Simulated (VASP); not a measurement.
# Si2BN (Pm) in VASP: notebook

Si2BN is run at these levels: PBE; tasks: single point, relaxation of cell and atoms.

Program: VASP 6.6.1. These are calculated values, not measurements. Logs are shortened: lines on timing, memory, paths and dates and some standing lists are left out, and cuts for length are marked.

## (1) The cell of the first run

Symmetry: Pm, No. 6, monoclinic system. Conventional cell: a = 3.817 Å, b = 3.590 Å, c = 6.105 Å, α = 90.00°, β = 91.19°, γ = 90.00°. Si (site symmetry m) has 2 B at 1.92 Å and 2 N at 1.96 Å within 2.5 Å. Within 2.5 Å of Si (site symmetry m) lie 2 N at 1.92 Å and 2 B at 1.93 to 2.01 Å. Within 2.4 Å of Si (site symmetry m) lie 2 N at 1.84 to 1.86 Å and 2 B at 1.98 Å. Si (site symmetry m) has 2 N at 1.83 to 1.84 Å and 2 B at 1.99 Å within 2.4 Å. Within 2.5 Å of B (site symmetry m) lie 4 Si at 1.92 to 2.01 Å. Within 2.6 Å of B (site symmetry m) lie 4 Si at 1.92 to 1.98 Å. N (site symmetry m) has 4 Si at 1.84 to 1.96 Å within 2.4 Å. Within 2.4 Å of N (site symmetry m) lie 4 Si at 1.83 to 1.92 Å.

## (2) Single point, PBE

File INCAR:

```
SYSTEM = Si2BN
ALGO = Normal
EDIFF = 1E-7
ENCUT = 520
GGA = PE
ISIF = 2
ISMEAR = 0
LASPH = .TRUE.
LCHARG = .TRUE.
LELF = .TRUE.
LREAL = .FALSE.
LVHAR = .TRUE.
LWAVE = .FALSE.
NBANDS = 26
NELM = 60
PREC = Accurate
SIGMA = 0.1
```

File KPOINTS:

```
k-points
0
G
  4 6 4
  0 0 0
```

File POSCAR:

```
Si2BN
1.0
    3.8169318689      0.0000000000      0.0000000000
    0.0000000000      3.5902827588      0.0000000000
   -0.1268378405      0.0000000000      6.1033577770
Si B N
4 2 2
Direct
    0.4020168781      0.0000000000      0.7525848414
    0.4322874469      0.0000000000      0.2601307002
    0.8796813201      0.5000000000      0.4976531356
    0.8731252442      0.5000000000      0.0007939968
    0.1008775617      0.0000000000      0.0005257267
    0.1014193001      0.0000000000      0.4957563705
    0.6051254498      0.5000000000      0.7461397089
    0.6054667992      0.5000000000      0.2464155199
```

Potentials or basis: VASP PAW PBE potentials, release 64 (Si, B, N).

On the command line:

```bash
$ cat potpaw_PBE.64/Si/POTCAR potpaw_PBE.64/B/POTCAR potpaw_PBE.64/N/POTCAR > POTCAR
$ mpirun -np 1 vasp_std > vasp.out
```

OUTCAR:

```text
SYSTEM = Si2BN
   EDIFF = 1E-7
   ENCUT = 520
   GGA = PE
   ISIF = 2
   ISMEAR = 0
   LASPH = .TRUE.
   LREAL = .FALSE.
   NELM = 60
   PREC = Accurate

 ion  position               nearest neighbor table
   1  0.402  0.000  0.753-   5 1.92   6 1.92   7 1.96   7 1.96   4 2.94   4 2.94   2 3.01   3 3.01
                             3 3.01   3 3.08   3 3.08   2 3.10   4 3.12   4 3.12
   2  0.432  0.000  0.260-   8 1.92   8 1.92   6 1.93   5 2.01   3 2.85   3 2.85   4 2.94   4 2.94
                             1 3.01   1 3.10   3 3.15   3 3.15
   3  0.880  0.500  0.498-   8 1.84   7 1.86   6 1.98   6 1.98   2 2.85   2 2.85   1 3.01   1 3.01
                             4 3.03   4 3.07   1 3.08   1 3.08   2 3.15   2 3.15
   4  0.873  0.500  0.001-   8 1.83   7 1.84   5 1.99   5 1.99   1 2.94   1 2.94   2 2.94   2 2.94
                             3 3.03   3 3.07   1 3.12   1 3.12
   5  0.101  0.000  0.001-   1 1.92   4 1.99   4 1.99   2 2.01
   6  0.101  0.000  0.496-   1 1.92   2 1.93   3 1.98   3 1.98
   7  0.605  0.500  0.746-   4 1.84   3 1.86   1 1.96   1 1.96
   8  0.605  0.500  0.246-   4 1.83   3 1.84   2 1.92   2 1.92

  LATTYP: Found a simple monoclinic cell.
 ALAT       =     3.8169318689
 B/A-ratio  =     0.9406200797
 C/A-ratio  =     1.5993671866
 COS(beta)  =    -0.0207771631

  Lattice vectors:

 A1 = (   3.8169318689,   0.0000000000,   0.0000000000)
 A2 = (   0.0000000000,   3.5902827588,   0.0000000000)
 A3 = (  -0.1268378405,   0.0000000000,   6.1033577770)

Analysis of symmetry for initial positions (statically):
=====================================================================
 Subroutine PRICEL returns:
 Original cell was already a primitive cell.

 Routine SETGRP: Setting up the symmetry group for a
 simple monoclinic supercell.

 Subroutine GETGRP returns: Found  2 space group operations
 (whereof  2 operations were pure point group operations)
 out of a pool of  4 trial point group operations.

The static configuration has the point symmetry C_1h.

Analysis of symmetry for dynamics (positions and initial velocities):
=====================================================================
 Subroutine PRICEL returns:
 Original cell was already a primitive cell.

 Routine SETGRP: Setting up the symmetry group for a
 simple monoclinic supercell.

 Subroutine GETGRP returns: Found  2 space group operations
 (whereof  2 operations were pure point group operations)
 out of a pool of  4 trial point group operations.

The dynamic configuration has the point symmetry C_1h.

 Subroutine INISYM returns: Found  2 space group operations
 (whereof  2 operations are pure point group operations),
 and found     1 'primitive' translations

----------------------------------------------------------------------------------------

                                     Primitive cell

  volume of cell :      83.6396

  direct lattice vectors                    reciprocal lattice vectors
     3.816931869  0.000000000  0.000000000     0.261990529  0.000000000  0.005444595
     0.000000000  3.590282759  0.000000000     0.000000000  0.278529594  0.000000000
    -0.126837840  0.000000000  6.103357777     0.000000000  0.000000000  0.163844237

  length of vectors
     3.816931869  3.590282759  6.104675584     0.262047097  0.278529594  0.163844237

  position of ions in fractional coordinates (direct lattice)
     0.402016878  0.000000000  0.752584841
     0.432287447  0.000000000  0.260130700
     0.879681320  0.500000000  0.497653136
     0.873125244  0.500000000  0.000793997
     0.100877562  0.000000000  0.000525727
     0.101419300  0.000000000  0.495756370
     0.605125450  0.500000000  0.746139709
     0.605466799  0.500000000  0.246415520

  ion indices of the primitive-cell ions
   primitive index   ion index
                 1           1
                 2           2
                 3           3
                 4           4
                 5           5
                 6           6
                 7           7
                 8           8

----------------------------------------------------------------------------------------

 KPOINTS: k-points

Automatic generation of k-mesh.
 Grid dimensions read from file:
 generate k-points for:    4    6    4

 Generating k-lattice:

  Cartesian coordinates                     Fractional coordinates (reciprocal lattice)
     0.065497632  0.000000000  0.001361149     0.250000000  0.000000000  0.000000000
     0.000000000  0.046421599  0.000000000     0.000000000  0.166666667  0.000000000
     0.000000000  0.000000000  0.040961059     0.000000000  0.000000000  0.250000000

  Length of vectors
     0.065511774  0.046421599  0.040961059

  Shift w.r.t. Gamma in fractional coordinates (k-lattice)
     0.000000000  0.000000000  0.000000000

 Subroutine IBZKPT returns following result:
 ===========================================

 Found     40 irreducible k-points:

 Following reciprocal coordinates:
            Coordinates               Weight
  0.000000  0.000000  0.000000      1.000000
  0.250000  0.000000  0.000000      2.000000
  0.500000  0.000000  0.000000      1.000000
  0.000000  0.166667  0.000000      2.000000
  0.250000  0.166667  0.000000      4.000000
  0.500000  0.166667  0.000000      2.000000
[... 16 lines left out ...]
  0.500000  0.333333  0.250000      4.000000
 -0.250000  0.333333  0.250000      4.000000
 [... further k-points ...]
   k-points           NKPTS =     40   k-points in BZ     NKDIM =     40   number of bands    NBANDS=     26
   number of dos      NEDOS =    301   number of ions     NIONS =      8
   total plane-waves  NPLWV =  37632
   dimension x,y,z NGX =    28 NGY =   28 NGZ =   48
   dimension x,y,z NGXF=    56 NGYF=   56 NGZF=   96
   ions per type =               4   2   2
   NGX,Y,Z   is equivalent  to a cutoff of  12.20, 12.97, 13.07 a.u.
   NGXF,Y,Z  is equivalent  to a cutoff of  24.39, 25.93, 26.14 a.u.
 SYSTEM =  Si2BN
   PREC   = accura    normal or accurate (medium, high low for compatibility)
   ISTART =      0    job   : 0-new  1-cont  2-samecut
   ICHARG =      2    charge: 1-file 2-atom 10-const
   ISPIN  =      1    spin polarized calculation?
   LNONCOLLINEAR =      F non collinear calculations
   LSORBIT =      F    spin-orbit coupling
   LASPH  =      T    aspherical Exc in radial PAW
   ENCUT  =  520.0 eV  38.22 Ry    6.18 a.u.   7.10  6.68 11.35*2*pi/ulx,y,z
   NELM   =     60;   NELMIN=  2; NELMDL= -5     # of ELM steps
   EDIFF  = 0.1E-06   stopping-criterion for ELM
   LREAL  =      F    real-space projection
   EDIFFG = 0.1E-05   stopping-criterion for IOM
   NSW    =      0    number of steps for IOM
   IBRION =     -1    ionic relax: 0-MD 1-quasi-New 2-CG
   NFREE  =      0    steps in history (QN), initial steepest desc. (CG)
   ISIF   =      2    stress and relaxation
   ISYM   =      2    0-nonsym 1-usesym 2-fastsym
   POTIM  = 0.5000    time-step for ionic-motion
   TEBEG  =    0.0;   TEEND  =   0.0 temperature during run
   PSTRESS=    0.0 pullay stress
   NELECT =      32.0000    total number of electrons
   NUPDOWN=      -1.0000    fix difference up-down
   EMIN   =  10.00;   EMAX   =-10.00  energy-range for DOS
   EFERMI =   0.00;   METHOD = LEGACY
   ISMEAR =     0;   SIGMA  =   0.10  broadening in eV -4-tet -1-fermi 0-gaus
   EFERMI_NEDOS =   21; number of points for ismear=-14 and -15
   IALGO  =     38    algorithm
   IMIX   =      4    mixing-type and parameters
     AMIX     =   0.40;   BMIX     =  1.00
     AMIX_MAG =   1.60;   BMIX_MAG =  1.00
  volume/ion in A,a.u.               =      10.45        70.55
  Fermi-wavevector in a.u.,A,eV,Ry     =   1.188468  2.245879 19.217636  1.412456
  Thomas-Fermi vector in A             =   2.324597
   LORBIT       =      0    0 simple, 1 ext, 2 COOP (PROOUT), +10 PAW based schemes
   GGA     = PE    functional components
   LHFCALC =     F    Hartree Fock is set to
   AEXX    =    0.0000 exact exchange contribution
   IVDW    =     0    specifies the selected vdW correction
   LEPSILON=     F    determine dielectric tensor
   LRPA    =     F    only Hartree local field effects (RPA)
 non-spin polarized calculation
 Gauss-broadening in eV      SIGMA  =   0.10
  energy-cutoff  :      520.00
  volume of cell :       83.64
 maximum number of plane-waves:      2280
   NGX = 15   NGY = 13   NGZ = 23

 number of electron      32.0000002 magnetization

 Free energy of the ion-electron system (eV)
  ---------------------------------------------------
  ext. energy  EPLUGINS =         0.00000000
  ---------------------------------------------------
  free energy    TOTEN  =       -52.42731374 eV

  energy without entropy =      -52.42321399  energy(sigma->0) =      -52.42526386

 E-fermi :   9.1298     XC(G=0): -11.3766

 val. band max:        9.0846237862   @ k =   0.0000   0.3333   0.0000
 cond. band min:       9.2115630543   @ k =   0.0000   0.1667   0.5000
 fundamental gap:      0.1269392681
 Fermi energy:         9.1297736434

 k-point     1 :       0.0000    0.0000    0.0000
  band No.  band energies     occupation
      1      -9.3708      2.00000
      2      -8.0004      2.00000
      3      -2.6839      2.00000
      4      -1.1015      2.00000
      5       1.5097      2.00000
      6       1.6163      2.00000
[... 18 lines left out ...]
     25      16.1557      0.00000
     26      16.4500      0.00000

 k-point     2 :       0.2500    0.0000    0.0000
  band No.  band energies     occupation
      1      -9.1607      2.00000
      2      -7.8777      2.00000
      3      -2.3187      2.00000
      4      -2.1567      2.00000
      5       1.0506      2.00000
      6       1.7784      2.00000
[... 18 lines left out ...]
     25      15.4739      0.00000
[... 608 lines left out ...]
     25      16.5110      0.00000
     26      17.6382      0.00000

 k-point    24 :      -0.2500    0.3333    0.2500
  band No.  band energies     occupation
      1      -8.5653      2.00000
      2      -7.7308      2.00000
      3      -2.4269      2.00000
      4      -1.2374      2.00000
      5      -0.2832      2.00000
      6       0.0758      2.00000
[... 18 lines left out ...]
     25      16.1731      0.00000
     26      17.0365      0.00000

 [... further k-points ...]

------------------------ aborting loop because EDIFF is reached ----------------------------------------

  FORCE on cell =-STRESS in cart. coord.  units (eV):
  Direction    XX          YY          ZZ          XY          YZ          ZX
  --------------------------------------------------------------------------------------
  -------------------------------------------------------------------------------------
  Total        8.2755899     -5.3537751      5.6534238      0.0000000      0.0000000      0.5567461
  in kB      158.5249597   -102.5554672    108.2954558      0.0000000      0.0000000     10.6648770
  external PRESSURE =      54.7549828 kB  Pullay stress =       0.0000000 kB

 VOLUME and BASIS-vectors are now :
 -----------------------------------------------------------------------------
  energy-cutoff  :      520.00
  volume of cell :       83.64
      direct lattice vectors                 reciprocal lattice vectors
     3.816931869  0.000000000  0.000000000     0.261990529  0.000000000  0.005444595
     0.000000000  3.590282759  0.000000000     0.000000000  0.278529594  0.000000000
    -0.126837840  0.000000000  6.103357777     0.000000000  0.000000000  0.163844237

 POSITION                                       TOTAL-FORCE (eV/Angst)
 -----------------------------------------------------------------------------------
      1.43901      0.00000      4.59329        -0.156057      0.000000     -0.062742
      1.61702      0.00000      1.58767        -1.180172      0.000000     -0.949344
      3.29456      1.79514      3.03736         0.148535      0.000000      0.262424
      3.33256      1.79514      0.00485         0.505368      0.000000     -0.171145
      0.38498      0.00000      0.00321        -0.022586      0.000000      0.667264
      0.32423      0.00000      3.02578        -0.403296      0.000000     -0.078233
      2.21508      1.79514      4.55396         0.454069      0.000000     -0.031105
      2.27977      1.79514      1.50396         0.654140      0.000000      0.362880
 -----------------------------------------------------------------------------------
    total drift:                                0.000246      0.000000     -0.000031

  FREE ENERGIE OF THE ION-ELECTRON SYSTEM (eV)
  ---------------------------------------------------
  free  energy   TOTEN  =       -52.4273137355 eV

  energy  without entropy=      -52.4232139896  energy(sigma->0) =      -52.42526386
```

It used 72 s of CPU time on 1 thread of Intel Xeon 6975P-C, with other jobs on the host.

What came out:

- Free energy: -52.4273 eV
- Pressure: 5.5 GPa
- Largest force: 1.515 eV/Å
- Band gap on the k mesh: zero (band 16 reaches 9.63 eV, above the bottom of band 17 at 8.07 eV)

Forces on the atoms (eV/Å):
```
Si  -0.156  0.000 -0.063
Si  -1.180  0.000 -0.949
Si   0.149  0.000  0.262
Si   0.505  0.000 -0.171
B   -0.023  0.000  0.667
B   -0.403  0.000 -0.078
N    0.454  0.000 -0.031
N    0.654  0.000  0.363
```

Caveat: the k points lie up to 0.41 Å⁻¹ apart; forces of over 1 eV/Å act on the atoms, so gaps and moduli don't describe the material at rest.

## (3) Relaxation of cell and atoms, PBE

File INCAR:

```
ALGO = Normal
EDIFF = 1E-7
EDIFFG = -0.04
ENCUT = 600
GGA = PE
IBRION = 2
ISIF = 3
ISMEAR = 0
LASPH = T
LCHARG = F
LREAL = F
LWAVE = F
NELM = 100
NSW = 90
PREC = Accurate
SIGMA = 0.1
```

File KPOINTS:

```
k-points
0
Gamma
  4 6 4
```

POSCAR is that of step 2.

Potentials or basis: VASP PAW PBE potentials, release 64 (Si, B, N).

On the command line:

```bash
$ cat potpaw_PBE.64/Si/POTCAR potpaw_PBE.64/B/POTCAR potpaw_PBE.64/N/POTCAR > POTCAR
$ mpirun -np 1 vasp_std > vasp.out
```

Run time: 13 min. Hardware: 1 thread of Intel Xeon 6975P-C, shared host; peak memory 0.25 GiB.

It converged, with:

- Free energy: -54.0778 eV
- Relaxed volume: 11.10 Å³/atom
- Relaxed cell: a = 4.325 Å, b = 3.207 Å, c = 6.404 Å, α = 90.00°, β = 90.02°, γ = 90.00°
- Space group after relaxing (to 0.05 Å): P-4m2 (No. 115)
- Energy gained by relaxing: 205.5 meV/atom
- Ionic steps: 14
- Pressure after relaxing: -0.1 GPa
- Largest force after relaxing: 0.025 eV/Å
- Band gap on the k mesh: zero (band 16 reaches 8.07 eV, above the bottom of band 17 at 7.89 eV)

Forces in eV/Å, atoms in the order of the input:
```
Si   0.003  0.000  0.019
Si   0.004  0.000 -0.007
Si   0.012  0.000 -0.004
Si  -0.006  0.000  0.010
B   -0.007  0.000 -0.013
B   -0.022  0.000  0.000
N    0.025  0.000  0.001
N   -0.008  0.000 -0.006
```

Stress tensor (GPa, compression positive):
```
-0.11  0.00  0.07
 0.00 -0.16  0.00
 0.07  0.00 -0.01
```

Step by step:
```
step  energy change (eV)  largest force (eV/Å)  pressure (GPa)  volume (Å³)
   1              0.0000                1.5156            5.42        83.64
   2             -0.6752                1.7592           -1.37        87.83
   3             -0.8080                2.4865           -4.18        90.36
   4             -1.2258                2.1517           -4.38        91.07
   5             -1.4216                1.7170           -4.67        91.69
   6             -1.6110                0.6594           -1.70        89.69
   7             -1.6312                0.2457           -0.12        88.82
   8             -1.6311                0.2442           -0.23        88.87
   9             -1.6390                0.1276            0.03        88.73
  10             -1.6413                0.1670            0.28        88.61
  11             -1.6433                0.0875            0.10        88.71
  12             -1.6435                0.0852            0.03        88.75
  13             -1.6441                0.0487           -0.04        88.79
  14             -1.6442                0.0246           -0.09        88.82
```

Final structure:
```xyz
8
Lattice="4.3252 0.0000 0.0452 0.0000 3.2065 0.0000 -0.0690 0.0000 6.4037" Properties=species:S:1:pos:R:3 pbc="T T T"
Si    1.5660    0.0000    4.8191
Si    1.6018    0.0000    1.6184
Si    3.7542    1.6033    3.2417
Si    3.7208    1.6033    6.4426
B     0.5401    0.0000    0.0061
B     0.5054    0.0000    3.2073
N     2.6499    1.6033    4.8308
N     2.6867    1.6033    1.6297
```

Levels at points of the mesh, in eV from the Fermi level:
```csv
k point,band 12,band 13,band 14,band 15,band 16,band 17,band 18,band 19,band 20,band 21
"(0.00, 0.00, 0.00)",-3.65,-0.93,-0.60,-0.25,-0.13,-0.11,2.82,2.88,3.86,5.87
"(0.50, 0.00, 0.00)",-2.49,-1.22,-1.08,-1.06,0.05,1.40,2.65,2.85,5.46,5.52
"(0.00, 0.50, 0.00)",-3.66,-3.63,-3.63,-2.09,-0.23,-0.02,1.98,2.90,3.49,3.49
"(0.50, 0.50, 0.00)",-4.46,-4.43,-2.49,-1.22,0.07,1.42,3.09,5.75,5.97,5.97
"(0.00, 0.00, 0.50)",-2.89,-2.03,-2.03,-0.13,-0.13,1.01,1.02,4.95,4.96,5.87
"(0.50, 0.00, 0.50)",-2.83,-2.22,-2.21,-0.60,-0.60,2.97,2.97,4.41,4.42,6.07
"(0.00, 0.50, 0.50)",-4.54,-3.40,-3.39,-2.39,-2.39,2.35,2.35,3.43,3.43,4.84
"(0.50, 0.50, 0.50)",-3.39,-2.79,-2.79,-2.53,-2.53,3.31,3.31,4.39,4.41,5.39
```

Caveat: the k points lie up to 0.36 Å⁻¹ apart in the final cell.
